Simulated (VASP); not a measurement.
# Zr2CO2: single point with r2SCAN

System: Zr2CO2, a sheet with vacuum.

```xyz
5
Lattice="3.2913 0.0000 0.0000 -1.6456 2.8503 0.0000 0.0000 0.0000 20.6380" Properties=species:S:1:pos:R:3 pbc="T T T"
O     1.6456    0.9501    8.0000
O     0.0000    1.9002   12.6380
Zr    0.0000    1.9002    8.9242
Zr    1.6456    0.9501   11.7138
C     0.0000    0.0000   10.3190
```

```json
{
 "Program": "VASP 6.6.1",
 "Task": "single point",
 "Functional": "r2SCAN",
 "Potentials or basis": "VASP PAW PBE potentials, release 64 (O, Zr_sv, C)",
 "Cutoff": "580 eV",
 "k mesh": "12 × 12 × 1",
 "Occupations": "gaussian, width 0.03 eV",
 "Spin": "no spin polarisation",
 "Dipole correction": "yes",
 "Further INCAR settings": "ALGO = Normal; EDIFF = 1e-06; NBANDS = 28"
}
```

```
Largest force          : 0.265 eV/Å
Band gap on the k mesh : 1.22 eV (least direct gap 2.18 eV)
```

Forces in eV/Å, atoms in the order of the input:
```
O    0.000  0.000  0.142
O    0.000  0.000 -0.142
Zr   0.000  0.000 -0.265
Zr   0.000  0.000  0.265
C    0.000  0.000  0.000
```

Levels at points of the mesh, in eV from the valence-band top:
| k point | band 18 | band 19 | band 20 | band 21 | band 22 | band 23 |
| --- | --- | --- | --- | --- | --- | --- |
| (0.00, 0.00, 0.00) | -1.21 | 0.00 | 0.00 | 2.18 | 2.18 | 2.60 |
| (0.50, 0.00, 0.00) | -2.91 | -1.40 | -1.04 | 1.22 | 3.55 | 4.39 |

It took 11 min on 1 thread of Intel Xeon 8481C (shared host), peak memory 0.45 GiB.

Caveat: the PAW data sets were made with another functional, which shifts forces and pressure a little.
